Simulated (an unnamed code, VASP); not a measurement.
**Al2O3: VASP beside the unnamed code**

```
CELL_PARAMETERS angstrom
1.55037 0.89511 5.46135
-1.55037 0.89511 5.46135
0.00000 -1.79022 5.46135
ATOMIC_POSITIONS crystal
Al 0.79500 0.79500 0.79500
Al 0.30672 0.30672 0.30672
O 0.97179 0.97179 0.97179
O 0.41789 0.41789 0.41789
O 0.19354 0.19354 0.19354
```

Alike in both runs: task single point; functional PBEsol; k mesh 9 × 9 × 9; occupations gaussian, width 0.05 eV; no spin polarisation.

|  | VASP | unnamed code |
| --- | --- | --- |
| version | VASP 6.6.1 | unnamed code |
| potentials or method | VASP PAW PBE potentials, release 64 (Al, O), cutoff 600 eV | scalar-relativistic, plane waves, PAW |
| valence electrons in the cell | 24 | 24 |

|  | VASP | unnamed code | unnamed code less VASP |
| --- | --- | --- | --- |
| gap on the k mesh at the Fermi level (eV) | 3.35 | 3.35 | +0.001 |
| least direct gap on the mesh (eV) | 3.35 | 3.35 | +0.001 |
| pressure (GPa) | 0.4 | 0.4 | +0.06 |
| traceless stress, the component that is largest in VASP (GPa) | 17.14 | 17.01 | -0.126 |
| rms of the force components (eV/Å) | 1.278 | 1.275 | -0.0029 |

VASP's potentials were made for PBE, not for PBEsol, and the unnamed code warns of the same on its side. Atom by atom the forces differ by 0.007 eV/Å (rms over components).

Run times:

- unnamed code: 3.8 s of wall time on 1 thread of an Intel Xeon 6975P-C (Granite Rapids), started by `dft run input.yaml --threads 1 --pin off --max-ram 2048MiB --backend cpu --events-out ev --progress --plain --runs-dir out`.

Each run was timed once on a shared host, so it is rough. A time includes anything else that the run computed. The unnamed code was a development build.
